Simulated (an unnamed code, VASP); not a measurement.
# Ta: VASP beside the unnamed code

```
Ta
1.0
     2.98484    0.00000    0.00000
    -1.49242    2.58495    0.00000
     0.00000    0.00000    7.31924
Ta
3
Direct
  0.00000 0.00000 0.00000
  0.33333 0.66667 0.33333
  0.66667 0.33333 0.66667
```

Alike in both runs: functional PBE; k mesh 18 × 18 × 7; occupations gaussian, width 0.1 eV; no spin polarisation.

The unnamed code relaxed the structure, and its values are those at the end. VASP's run is a single point on that final structure, the one shown.

|  | VASP | unnamed code |
| --- | --- | --- |
| version | VASP 6.6.1 | unnamed code |
| potentials or method | VASP PAW PBE potentials, release 64 (Ta_pv) | scalar-relativistic, plane waves, PAW |
| plane-wave cutoff (eV) | 520 | 420 |
| valence electrons in the cell | 33 | 39 |

|  | VASP | unnamed code | unnamed code less VASP |
| --- | --- | --- | --- |
| gap on the k mesh at the Fermi level (eV) | none | none | - |
| pressure (GPa) | 0.0 | 0.0 | -0.02 |

A gap of «none» marks a metal or a gap that the smearing closes. The functional is the same, so the differences come from potentials, cutoffs and numerics. VASP's potentials hold 33 valence electrons a cell and the unnamed code's 39, so a difference there can come from the potentials and not from the codes.

Neither program's run includes spin-orbit coupling.

Run times:

|  | VASP | unnamed code |
| --- | --- | --- |
| wall time | not given | 241 s |
| run on | 1 core | 1 thread |
| processor | Intel Xeon 6975P-C (Granite Rapids) | Intel Xeon at 2.5 GHz (Skylake/Cascade Lake) |
| launch command | `mpirun -np 1 vasp_std > vasp.out` | `dft run input.yaml --threads 1 --pin off --max-ram 2560MiB --backend cpu --events-out ev --progress --plain --runs-dir out` |

Each run was timed once on a shared host, so it is rough. The unnamed code's time covers its whole relaxation, of 6 steps. The unnamed code was a development build.
